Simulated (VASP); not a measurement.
Write the native input for VASP 6.6.1 that does the following.

```
Task                   : single point
Functional             : PBE
Potentials or basis    : VASP PAW PBE potentials, release 64 (Ga_d, H)
Cutoff                 : 520 eV
k mesh                 : 6 × 6 × 4
Occupations            : gaussian, width 0.15 eV
Spin                   : no spin polarisation
Dipole correction      : no
Further INCAR settings : ALGO = Normal; EDIFF = 1e-07; NBANDS = 14
```

The structure of GaH lies in POSCAR:

```
GaH
1.0
    2.8074884329      0.0000000000      0.0000000000
   -1.4037442164      2.4313563037      0.0000000000
    0.0000000000      0.0000000000      3.4686669190
Ga H
1 1
Direct
    0.0000000000      0.0000000000      0.0000000000
    0.0000000000      0.0000000000      0.5000000000
```

The cell was generated, and may not be a known phase.

One way to write it, as run:

INCAR

```
SYSTEM = GaH
  ALGO = Normal
  EDIFF = 1E-7
  ENCUT = 520
  GGA = PE
  ISIF = 2
  ISMEAR = 0
  LASPH = .TRUE.
  LCHARG = .TRUE.
  LELF = .TRUE.
  LREAL = .FALSE.
  LVHAR = .TRUE.
  LWAVE = .FALSE.
  NBANDS = 14
  NELM = 100
  PREC = Accurate
  SIGMA = 0.15
```

KPOINTS

```
k-points
0
G
  6 6 4
  0 0 0
```

Potentials or basis: VASP PAW PBE potentials, release 64 (Ga_d, H).

Command:

```console
$ cat potpaw_PBE.64/Ga_d/POTCAR potpaw_PBE.64/H/POTCAR > POTCAR
$ mpirun -np 1 vasp_std > vasp.out
```

Results of the run:

```
Pressure               : -0.1 GPa
Band gap on the k mesh : zero (bands 7 and 8 overlap by 3.13 eV)
```

Caveat: the k points lie up to 0.45 Å⁻¹ apart, too coarse for converged energies and pressures of a metal.

Run time: 12 s on 1 thread of Intel Xeon 8259CL, with other jobs on the host, peak memory 0.14 GiB.
